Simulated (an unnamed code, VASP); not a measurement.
## Two plane-wave programs on CsRu4

```
Cs Ru
1.0
     2.09630   -3.62837    0.00000
     2.09630    3.62837    0.00000
     0.00000    0.00000    8.69916
Cs Ru
1 4
Direct
  0.00000 0.00000 0.00000
  0.66670 0.33330 0.63179
  0.33330 0.66670 0.36821
  0.33330 0.66670 0.63179
  0.66670 0.33330 0.36821
```

Alike in both runs: task single point; functional PBE; k mesh 6 × 6 × 4; occupations gaussian, width 0.2 eV; no spin polarisation.

|  | VASP | unnamed code |
| --- | --- | --- |
| version | VASP 6.6.1 | unnamed code |
| potentials or method | VASP PAW PBE potentials, release 64 (Cs_sv, Ru_pv) | scalar-relativistic, plane waves, PAW |
| plane-wave cutoff (eV) | 520 | 420 |
| valence electrons in the cell | 65 | 73 |

The unnamed code gave:

* gap on the k mesh at the Fermi level (eV): none
* pressure (GPa): 0.1
* traceless stress, the component that is largest in VASP (GPa): 0.33
* rms of the force components (eV/Å): 0.047

Task: Which values does VASP return?

Result: gap on the k mesh at the Fermi level (eV): none; pressure (GPa): 0.4; traceless stress, the component that is largest in VASP (GPa): 0.47; rms of the force components (eV/Å): 0.087.

Atom by atom the forces differ by 0.040 eV/Å (rms over components). A gap of «none» marks a metal or a gap that the smearing closes. The functional is the same, so the differences come from potentials, cutoffs and numerics. VASP's potentials hold 65 valence electrons a cell and the unnamed code's 73, so a difference there can come from the potentials and not from the codes.

Neither program's run includes spin-orbit coupling.

How long it took:

|  | VASP | unnamed code |
| --- | --- | --- |
| wall time | not given | 3.1 s |
| run on | 1 core | 4 threads |
| processor | Intel Xeon 6975P-C (Granite Rapids) | Arm Neoverse V2 |
| launch command | `mpirun -np 1 vasp_std > vasp.out` | `dft run input.yaml --threads 4 --pin off --max-ram 10240MiB --backend cpu --events-out ev --progress --plain --runs-dir out` |

Each run was timed once on a host shared with other jobs, which can slow it. A run may also have computed things that aren't shown. The unnamed code was a development build. These times show the scale of the cost.
